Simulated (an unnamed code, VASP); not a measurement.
# One calculation of Be3CdSe4, two programs

```
CELL_PARAMETERS angstrom
3.83303 0.00000 0.00000
0.00000 3.83303 0.00000
0.00000 0.00000 10.92858
ATOMIC_POSITIONS crystal
Be 0.50000 0.50000 0.27431
Be 0.50000 0.50000 0.72569
Be 0.00000 0.00000 0.50000
Cd 0.00000 0.00000 0.00000
Se 0.50000 0.00000 0.38765
Se 0.00000 0.50000 0.61235
Se 0.50000 0.00000 0.83460
Se 0.00000 0.50000 0.16540
```

Alike in both runs: functional PBE; k mesh 3 × 3 × 1; occupations gaussian, width 0.15 eV; no spin polarisation.

The unnamed code relaxed the structure, and its values are those at the end. VASP's run is a single point on that final structure, the one shown.

```csv
,VASP,unnamed code
version,VASP 6.6.1,unnamed code
potentials or method,"VASP PAW PBE potentials, release 64 (Be, Cd, Se)","scalar-relativistic, plane waves, PAW"
plane-wave cutoff (eV),520,420
valence electrons in the cell,42,90
```

```tsv
	VASP	unnamed code	unnamed code less VASP
gap on the k mesh at the Fermi level (eV)	2.21	2.20	-0.007
least direct gap on the mesh (eV)	2.21	2.20	-0.007
pressure (GPa)	0.3	0.1	-0.23
rms of the force components (eV/Å)	0.014	0.006	-0.0084
```

VASP's potentials hold 42 valence electrons a cell and the unnamed code's 90, so a difference there can come from the potentials and not from the codes.

The k mesh is coarse, so the values compare programs but aren't converged.

Cost of the runs:

|  | unnamed code | VASP |
| --- | --- | --- |
| wall time | 11 s | not given |
| run on | 1 thread | 1 core |
| processor | Intel Xeon 6975P-C (Granite Rapids) | Intel Xeon Platinum 8259CL (Skylake/Cascade Lake) |
| launch command | `dft run input.yaml --threads 1 --pin off --max-ram 2560MiB --backend cpu --events-out ev --progress --plain --runs-dir out` | `mpirun -np 1 vasp_std > vasp.out` |

Each time is that of a single run on a host shared with other jobs, which can slow it. The unnamed code's time covers its whole relaxation, of 5 steps. The unnamed code was a development build.
